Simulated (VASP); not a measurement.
Set up this calculation in VASP 6.6.1, as the native input.

```
Task                               : single point
Functional                         : HSE06
Potentials or basis                : VASP PAW PBE potentials, release 64 (Pb_d, S)
Cutoff                             : 400 eV
k mesh                             : 4 × 4 × 4
Occupations                        : gaussian, width 0.01 eV
Spin                               : no spin polarisation
Dipole correction                  : no
Grid for exact exchange (PRECFOCK) : Normal
Further INCAR settings             : ALGO = Normal; EDIFF = 1e-06; NBANDS = 17
Share of exact exchange            : 0.25
Screening parameter                : 0.2079 1/Å
```

The system is PbS.

```
CELL_PARAMETERS angstrom
0.09655 3.30098 3.30098
3.30098 0.09655 3.30098
3.39753 3.39753 0.00000
ATOMIC_POSITIONS crystal
Pb 0.00496 0.00496 0.99504
S 0.24504 0.24504 0.25496
```

This cell differs from its parent crystal: shear xy strain +5.8%.

These files were run (other wordings do the same):

POSCAR

```
PbS
1.0
    0.0965535918      3.3009774971      3.3009774971
    3.3009774971      0.0965535918      3.3009774971
    3.3975310889      3.3975310889      0.0000000000
Pb S
1 1
Direct
    0.0049593180      0.0049593180     -0.0049593180
    0.2450406820      0.2450406820      0.2549593180
```

INCAR.step1

```
SYSTEM = PbS
  ALGO = Normal
  EDIFF = 1E-5
  ENCUT = 400
  GGA = PE
  GGA_COMPAT = .False.
  ISIF = 2
  ISMEAR = 0
  LASPH = .True.
  LCHARG = .False.
  LREAL = .False.
  LWAVE = .True.
  NBANDS = 17
  NELM = 120
  PREC = Accurate
  SIGMA = 0.01
```

INCAR.step2

```
SYSTEM = PbS
  ALGO = Normal
  EDIFF = 1E-6
  ENCUT = 400
  GGA = PE
  GGA_COMPAT = .False.
  HFSCREEN = 0.2079
  ISIF = 2
  ISMEAR = 0
  ISTART = 1
  LASPH = .True.
  LCHARG = .False.
  LHFCALC = .True.
  LREAL = .False.
  LWAVE = .False.
  NBANDS = 17
  NELM = 120
  PREC = Accurate
  PRECFOCK = Normal
  SIGMA = 0.01
```

KPOINTS

```
k-points
0
Gamma
  4 4 4
  0 0 0
```

Potentials or basis: VASP PAW PBE potentials, release 64 (Pb_d, S).

Launch:

```console
$ cat potpaw_PBE.64/Pb_d/POTCAR potpaw_PBE.64/S/POTCAR > POTCAR
$ cp INCAR.step1 INCAR
$ mpirun -np 1 vasp_std > vasp.out
$ cp INCAR.step2 INCAR
$ mpirun -np 1 vasp_std > vasp.out
```

It gave:

- Pressure: -0.1 GPa
- Largest force: 0.026 eV/Å
- Band gap on the k mesh: 1.30 eV (least direct gap 1.81 eV)

Caveat: the k points lie up to 0.42 Å⁻¹ apart; the cell differs from its parent crystal (shear xy strain +5.8%); the structure was generated, so it needn't be the stable form of PbS; the PAW data sets were made with another functional, which shifts forces and pressure a little; spin-orbit coupling is left out, which moves the levels of the heavy elements.

It took 21 min on 1 thread of Oxide Virtual Turin-like Processor, with other jobs on the host, peak memory 0.25 GiB.
